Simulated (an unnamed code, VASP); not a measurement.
**HfO2 in VASP and in the unnamed code**

```
Hf O
1.0
     4.83830    0.00000    0.00000
     0.00000    4.83830    0.00000
     0.00000    0.00000    3.21999
Hf O
2 4
Direct
  0.00000 0.00000 0.00000
  0.50000 0.50000 0.50000
  0.19495 0.80505 0.50000
  0.30505 0.30505 0.00000
  0.69495 0.69495 0.00000
  0.80505 0.19495 0.50000
```

Alike in both runs: task single point; functional r2SCAN; k mesh 6 × 6 × 8; no spin polarisation.

|  | VASP | unnamed code |
| --- | --- | --- |
| version | VASP 6.6.1 | unnamed code |
| potentials or method | VASP PAW PBE potentials, release 64 (Hf_pv, O) | plane waves, PAW |
| plane-wave cutoff (eV) | 520 | 500 |
| occupations | gaussian, width 0.01 eV | fixed |
| valence electrons in the cell | 44 | 76 |

```tsv
	VASP	unnamed code	unnamed code less VASP
gap on the k mesh at the Fermi level (eV)	4.47	4.53	+0.061
pressure (GPa)	-3.2	0.0	+3.20
traceless stress, the component that is largest in VASP (GPa)	-0.54	0.01	+0.557
rms of the force components (eV/Å)	0.026	0.002	-0.0243
```

VASP's potentials were made for PBE, not for r2SCAN. Atom by atom the forces differ by 0.024 eV/Å (rms over components). VASP's potentials hold 44 valence electrons a cell and the unnamed code's 76, so a difference there can come from the potentials and not from the codes.

Neither program's run includes spin-orbit coupling.

Time and hardware:

|  | VASP | unnamed code |
| --- | --- | --- |
| wall time | not given | 7.3 s |
| run on | 1 core | 4 threads |
| processor | Intel Xeon Platinum 8488C (Sapphire Rapids) | Arm Neoverse V1 |
| launch command | `mpirun -np 1 vasp_std > vasp.out` | `dft run input.yaml --threads 4 --pin off --max-ram 6451MiB --backend cpu --events-out ev --progress --plain --runs-dir out` |

Each run was timed once on a shared host, so it is rough. A time includes anything else that the run computed. The unnamed code was a development build. These times show the scale of the cost.
